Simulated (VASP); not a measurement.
# NbN (Fm-3m) in VASP: a series of runs

The runs below take NbN through single point, with PBE.

All numbers are computed with VASP 6.6.1; they aren't measurements. Logs are shortened: lines on timing, memory, paths and dates and some standing lists are left out, and cuts for length are marked.

**1. The cell of the first run**

The structure is cubic, space group Fm-3m (No. 225). The conventional cell has a = 4.382 Å, b = 4.382 Å, c = 4.382 Å, α = 90.00°, β = 90.00°, γ = 90.00°. Within 2.9 Å of Nb (site symmetry m-3m) lie 6 N at 2.19 Å. Within 2.9 Å of N (site symmetry m-3m) lie 6 Nb at 2.19 Å.

**2. Single point, PBE, collinear spin**

Input file INCAR:

```
SYSTEM = NbN
PREC = Accurate
ENCUT = 600
EDIFF = 1E-6
ISMEAR = -1
SIGMA = 0.02
LREAL = .False.
LASPH = .True.
NELM = 200
ALGO = Normal
ISIF = 2
LWAVE = .False.
LCHARG = .False.
ISPIN = 2
MAGMOM = 0.65 0
LORBIT = 11
NUPDOWN = 0.65
LMAXMIX = 4
GGA = PE
NBANDS = 20
GGA_COMPAT = .False.
```

Input file KPOINTS:

```
Automatic mesh
0
Gamma
  7 7 7
  0 0 0
```

Input file POSCAR:

```
NbN
1.0
    0.0000000000      2.1910000000      2.1910000000
    2.1910000000      0.0000000000      2.1910000000
    2.1910000000      2.1910000000      0.0000000000
Nb N
1 1
Direct
    0.5000000000      0.5000000000      0.5000000000
    0.0000000000      0.0000000000      0.0000000000
```

Potentials or basis: VASP PAW PBE potentials, release 64 (Nb_sv, N).

The run is started by

```console
cat potpaw_PBE.64/Nb_sv/POTCAR potpaw_PBE.64/N/POTCAR > POTCAR
mpirun -np 1 vasp_std > vasp.out
```

OUTCAR:

```text
SYSTEM = NbN
   PREC = Accurate
   ENCUT = 600
   EDIFF = 1E-6
   ISMEAR = -1
   LREAL = .False.
   LASPH = .True.
   NELM = 200
   ISIF = 2
   ISPIN = 2
   LORBIT = 11
   NUPDOWN = 0.65
   GGA = PE

 ion  position               nearest neighbor table
   1  0.500  0.500  0.500-   2 2.19   2 2.19   2 2.19   2 2.19   2 2.19   2 2.19
   2  0.000  0.000  0.000-   1 2.19   1 2.19   1 2.19   1 2.19   1 2.19   1 2.19

  LATTYP: Found a face centered cubic cell.
 ALAT       =     4.3820000000

  Lattice vectors:

 A1 = (   0.0000000000,   2.1910000000,   2.1910000000)
 A2 = (   2.1910000000,   0.0000000000,   2.1910000000)
 A3 = (   2.1910000000,   2.1910000000,   0.0000000000)

Analysis of symmetry for initial positions (statically):
=====================================================================
 Subroutine PRICEL returns:
 Original cell was already a primitive cell.

 Routine SETGRP: Setting up the symmetry group for a
 face centered cubic supercell.

 Subroutine GETGRP returns: Found 48 space group operations
 (whereof 48 operations were pure point group operations)
 out of a pool of 48 trial point group operations.

The static configuration has the point symmetry O_h .

Analysis of symmetry for dynamics (positions and initial velocities):
=====================================================================
 Subroutine PRICEL returns:
 Original cell was already a primitive cell.

 Routine SETGRP: Setting up the symmetry group for a
 face centered cubic supercell.

 Subroutine GETGRP returns: Found 48 space group operations
 (whereof 48 operations were pure point group operations)
 out of a pool of 48 trial point group operations.

The dynamic configuration has the point symmetry O_h .

Analysis of structural, dynamic, and magnetic symmetry:
=====================================================================
 Subroutine PRICEL returns:
 Original cell was already a primitive cell.

 Routine SETGRP: Setting up the symmetry group for a
 face centered cubic supercell.

 Subroutine GETGRP returns: Found 48 space group operations
 (whereof 48 operations were pure point group operations)
 out of a pool of 48 trial point group operations.

The overall configuration has the point symmetry O_h .

 Subroutine INISYM returns: Found 48 space group operations
 (whereof 48 operations are pure point group operations),
 and found     1 'primitive' translations

----------------------------------------------------------------------------------------

                                     Primitive cell

  volume of cell :      21.0357

  direct lattice vectors                    reciprocal lattice vectors
     0.000000000  2.191000000  2.191000000    -0.228206298  0.228206298  0.228206298
     2.191000000  0.000000000  2.191000000     0.228206298 -0.228206298  0.228206298
     2.191000000  2.191000000  0.000000000     0.228206298  0.228206298 -0.228206298

  length of vectors
     3.098541915  3.098541915  3.098541915     0.395264904  0.395264904  0.395264904

  position of ions in fractional coordinates (direct lattice)
     0.500000000  0.500000000  0.500000000
     0.000000000  0.000000000  0.000000000

  ion indices of the primitive-cell ions
   primitive index   ion index
                 1           1
                 2           2

----------------------------------------------------------------------------------------

 KPOINTS: Automatic mesh

Automatic generation of k-mesh.
 Grid dimensions read from file:
 generate k-points for:    7    7    7

 Generating k-lattice:

  Cartesian coordinates                     Fractional coordinates (reciprocal lattice)
    -0.032600900  0.032600900  0.032600900     0.142857143  0.000000000  0.000000000
     0.032600900 -0.032600900  0.032600900     0.000000000  0.142857143  0.000000000
     0.032600900  0.032600900 -0.032600900     0.000000000  0.000000000  0.142857143

  Length of vectors
     0.056466415  0.056466415  0.056466415

  Shift w.r.t. Gamma in fractional coordinates (k-lattice)
     0.000000000  0.000000000  0.000000000

 Subroutine IBZKPT returns following result:
 ===========================================

 Found     20 irreducible k-points:

 Following reciprocal coordinates:
            Coordinates               Weight
  0.000000  0.000000  0.000000      1.000000
  0.142857  0.000000  0.000000      8.000000
  0.285714  0.000000  0.000000      8.000000
  0.428571  0.000000  0.000000      8.000000
  0.142857  0.142857  0.000000      6.000000
  0.285714  0.142857  0.000000     24.000000
[... 12 lines left out ...]
 -0.428571  0.428571  0.142857     24.000000
 -0.285714  0.428571  0.142857     24.000000
   k-points           NKPTS =     20   k-points in BZ     NKDIM =     20   number of bands    NBANDS=     20
   number of dos      NEDOS =    301   number of ions     NIONS =      2
   total plane-waves  NPLWV =  21952
   dimension x,y,z NGX =    28 NGY =   28 NGZ =   28
   dimension x,y,z NGXF=    56 NGYF=   56 NGZF=   56
   ions per type =               1   1
   NGX,Y,Z   is equivalent  to a cutoff of  15.02, 15.02, 15.02 a.u.
   NGXF,Y,Z  is equivalent  to a cutoff of  30.05, 30.05, 30.05 a.u.
 SYSTEM =  NbN
   PREC   = accura    normal or accurate (medium, high low for compatibility)
   ISTART =      0    job   : 0-new  1-cont  2-samecut
   ICHARG =      2    charge: 1-file 2-atom 10-const
   ISPIN  =      2    spin polarized calculation?
   LNONCOLLINEAR =      F non collinear calculations
   LSORBIT =      F    spin-orbit coupling
   LASPH  =      T    aspherical Exc in radial PAW
   ENCUT  =  600.0 eV  44.10 Ry    6.64 a.u.   6.19  6.19  6.19*2*pi/ulx,y,z
   NELM   =    200;   NELMIN=  2; NELMDL= -5     # of ELM steps
   EDIFF  = 0.1E-05   stopping-criterion for ELM
   LREAL  =      F    real-space projection
   EDIFFG = 0.1E-04   stopping-criterion for IOM
   NSW    =      0    number of steps for IOM
   IBRION =     -1    ionic relax: 0-MD 1-quasi-New 2-CG
   NFREE  =      0    steps in history (QN), initial steepest desc. (CG)
   ISIF   =      2    stress and relaxation
   ISYM   =      2    0-nonsym 1-usesym 2-fastsym
   POTIM  = 0.5000    time-step for ionic-motion
   TEBEG  =    0.0;   TEEND  =   0.0 temperature during run
   PSTRESS=    0.0 pullay stress
   NELECT =      18.0000    total number of electrons
   NUPDOWN=       0.6500    fix difference up-down
   EMIN   =  10.00;   EMAX   =-10.00  energy-range for DOS
   EFERMI =   0.00;   METHOD = LEGACY
   ISMEAR =    -1;   SIGMA  =   0.02  broadening in eV -4-tet -1-fermi 0-gaus
   EFERMI_NEDOS =   21; number of points for ismear=-14 and -15
   IALGO  =     38    algorithm
   IMIX   =      4    mixing-type and parameters
     AMIX     =   0.40;   BMIX     =  1.00
     AMIX_MAG =   1.60;   BMIX_MAG =  1.00
  volume/ion in A,a.u.               =      10.52        70.98
  Fermi-wavevector in a.u.,A,eV,Ry     =   1.554223  2.937055 32.866351  2.415609
  Thomas-Fermi vector in A             =   2.658340
   LORBIT       =     11    0 simple, 1 ext, 2 COOP (PROOUT), +10 PAW based schemes
   GGA     = PE    functional components
   LHFCALC =     F    Hartree Fock is set to
   AEXX    =    0.0000 exact exchange contribution
   IVDW    =     0    specifies the selected vdW correction
   LEPSILON=     F    determine dielectric tensor
   LRPA    =     F    only Hartree local field effects (RPA)
 spin polarized calculation
  energy-cutoff  :      600.00
  volume of cell :       21.04
 maximum number of plane-waves:       725
 NGX is ok and might be reduce to    28

 number of electron      17.9999999 magnetization       0.6500000

 Free energy of the ion-electron system (eV)
  ---------------------------------------------------
  ext. energy  EPLUGINS =         0.00000000
  ---------------------------------------------------
  free energy    TOTEN  =       -20.34989414 eV

  energy without entropy =      -20.34750577  energy(sigma->0) =      -20.34869996

 E-fermi :  13.6104     XC(G=0): -13.4132

 val. band max:       14.5722634814   @ k =  -0.2857   0.4286   0.1429
 cond. band min:      13.6544395258   @ k =  -0.1429   0.1429   0.0000
 fundamental gap:     -0.9178239556
 Fermi energy:        14.6373006505

 spin component 1

 k-point     1 :       0.0000    0.0000    0.0000
  band No.  band energies     occupation
      1     -42.3646      1.00000
      2     -18.0345      1.00000
      3     -18.0345      1.00000
      4     -18.0345      1.00000
      5      -3.6428      1.00000
      6      10.6803      1.00000
[... 12 lines left out ...]
     19      40.3038      0.00000
     20      40.3038      0.00000

 k-point     2 :       0.1429    0.0000    0.0000
  band No.  band energies     occupation
      1     -42.3382      1.00000
      2     -18.2556      1.00000
      3     -18.0527      1.00000
      4     -18.0527      1.00000
      5      -3.2055      1.00000
      6       8.9299      1.00000
[... 12 lines left out ...]
     19      40.4702      0.00000
     20      40.4702      0.00000

 k-point     3 :       0.2857    0.0000    0.0000
  band No.  band energies     occupation
      1     -42.2783      1.00000
      2     -18.7242      1.00000
      3     -18.0934      1.00000
      4     -18.0934      1.00000
      5      -2.1687      1.00000
      6       6.6071      1.00000
[... 12 lines left out ...]
     19      39.2068      0.00000
     20      39.2072      0.00000

 k-point     4 :       0.4286    0.0000    0.0000
  band No.  band energies     occupation
      1     -42.2297      1.00000
      2     -19.0764      1.00000
      3     -18.1257      1.00000
      4     -18.1257      1.00000
      5      -1.2086      1.00000
      6       5.0270      1.00000
[... 334 lines left out ...]
     19      35.6381      0.00000
     20      38.0309      0.00000

 k-point    19 :      -0.4286    0.4286    0.1429
  band No.  band energies     occupation
      1     -42.1842      1.00000
      2     -18.8368      1.00000
      3     -18.4726      1.00000
      4     -18.3720      1.00000
      5      -2.4605      1.00000
      6       7.5715      1.00000
[... 12 lines left out ...]
     19      34.2215      0.00000
     20      38.4808      0.00000

 k-point    20 :      -0.2857    0.4286    0.1429
  band No.  band energies     occupation
      1     -42.1800      1.00000
      2     -18.7040      1.00000
      3     -18.6780      1.00000
      4     -18.3497      1.00000
      5      -2.2080      1.00000
      6       7.0113      1.00000
[... 12 lines left out ...]
     19      33.7008      0.00000
     20      38.0657      0.00000
 Fermi energy:        13.6104060277

 spin component 2

 k-point     1 :       0.0000    0.0000    0.0000
  band No.  band energies     occupation
      1     -42.0561      1.00000
      2     -17.6867      1.00000
      3     -17.6867      1.00000
      4     -17.6867      1.00000
      5      -3.4780      1.00000
      6      10.8183      1.00000
[... 12 lines left out ...]
     19      40.7022      0.00000
     20      40.7022      0.00000

 k-point     2 :       0.1429    0.0000    0.0000
  band No.  band energies     occupation
      1     -42.0299      1.00000
      2     -17.9080      1.00000
      3     -17.7045      1.00000
      4     -17.7045      1.00000
      5      -3.0428      1.00000
      6       9.1591      1.00000
[... 12 lines left out ...]
     19      40.7965      0.00000
     20      40.7965      0.00000

 k-point     3 :       0.2857    0.0000    0.0000
  band No.  band energies     occupation
      1     -41.9705      1.00000
      2     -18.3770      1.00000
      3     -17.7443      1.00000
      4     -17.7443      1.00000
      5      -2.0127      1.00000
      6       6.8603      1.00000
[... 12 lines left out ...]
     19      39.4181      0.00000
     20      39.4188      0.00000

 k-point     4 :       0.4286    0.0000    0.0000
  band No.  band energies     occupation
      1     -41.9223      1.00000
      2     -18.7291      1.00000
      3     -17.7759      1.00000
      4     -17.7759      1.00000
      5      -1.0629      1.00000
      6       5.2931      1.00000
[... 337 lines left out ...]
 k-point    19 :      -0.4286    0.4286    0.1429
  band No.  band energies     occupation
      1     -41.8772      1.00000
      2     -18.4850      1.00000
      3     -18.1224      1.00000
      4     -18.0229      1.00000
      5      -2.3126      1.00000
      6       7.7831      1.00000
[... 12 lines left out ...]
     19      34.5796      0.00000
     20      38.7539      0.00000

 k-point    20 :      -0.2857    0.4286    0.1429
  band No.  band energies     occupation
      1     -41.8730      1.00000
      2     -18.3523      1.00000
      3     -18.3282      1.00000
      4     -18.0003      1.00000
      5      -2.0615      1.00000
      6       7.2338      1.00000
[... 12 lines left out ...]
     19      34.0252      0.00000
     20      38.3401      0.00000

------------------------ aborting loop because EDIFF is reached ----------------------------------------

  FORCE on cell =-STRESS in cart. coord.  units (eV):
  Direction    XX          YY          ZZ          XY          YZ          ZX
  --------------------------------------------------------------------------------------
  -------------------------------------------------------------------------------------
  Total        1.4083275      1.4083275      1.4083275     -0.0000000     -0.0000000      0.0000000
  in kB      107.2647731    107.2647731    107.2647731     -0.0000000     -0.0000000      0.0000000
  external PRESSURE =     107.2647731 kB  Pullay stress =       0.0000000 kB

 VOLUME and BASIS-vectors are now :
 -----------------------------------------------------------------------------
  energy-cutoff  :      600.00
  volume of cell :       21.04
      direct lattice vectors                 reciprocal lattice vectors
     0.000000000  2.191000000  2.191000000    -0.228206298  0.228206298  0.228206298
     2.191000000  0.000000000  2.191000000     0.228206298 -0.228206298  0.228206298
     2.191000000  2.191000000  0.000000000     0.228206298  0.228206298 -0.228206298

 POSITION                                       TOTAL-FORCE (eV/Angst)
 -----------------------------------------------------------------------------------
      2.19100      2.19100      2.19100        -0.000000     -0.000000      0.000000
      0.00000      0.00000      0.00000         0.000000      0.000000     -0.000000
 -----------------------------------------------------------------------------------
    total drift:                                0.000000      0.000000      0.000000

  FREE ENERGIE OF THE ION-ELECTRON SYSTEM (eV)
  ---------------------------------------------------
  free  energy   TOTEN  =       -20.3498941446 eV

  energy  without entropy=      -20.3475057742  energy(sigma->0) =      -20.34869996

 total charge

# of ion       s       p       d       tot
------------------------------------------
    1        2.151   6.060   2.467  10.678
    2        1.238   2.512   0.000   3.750
--------------------------------------------------
tot          3.389   8.572   2.467  14.428

 magnetization (x)

# of ion       s       p       d       tot
------------------------------------------
    1        0.004   0.003   0.439   0.446
    2        0.002   0.058   0.000   0.060
--------------------------------------------------
tot          0.005   0.061   0.439   0.506
```

Run time: 18 s. Hardware: 1 thread of Intel Xeon Platinum 8488C (Sapphire Rapids), shared host; peak memory 0.17 GiB.

What came out:

| Item | Value |
| --- | --- |
| Free energy | -20.3499 eV |
| Pressure | 10.7 GPa |
| Net moment | 0.65 μB per cell |
| Site moments | Nb +0.45; N +0.06 μB |
| Valence electrons inside the program's atomic spheres | Nb 10.68; N 3.75 |

Caveat: the cell stands under pressure; the total moment is fixed, so each spin has its own Fermi level and the state may be an excited one.

(Part 1 of 2 ends here.)
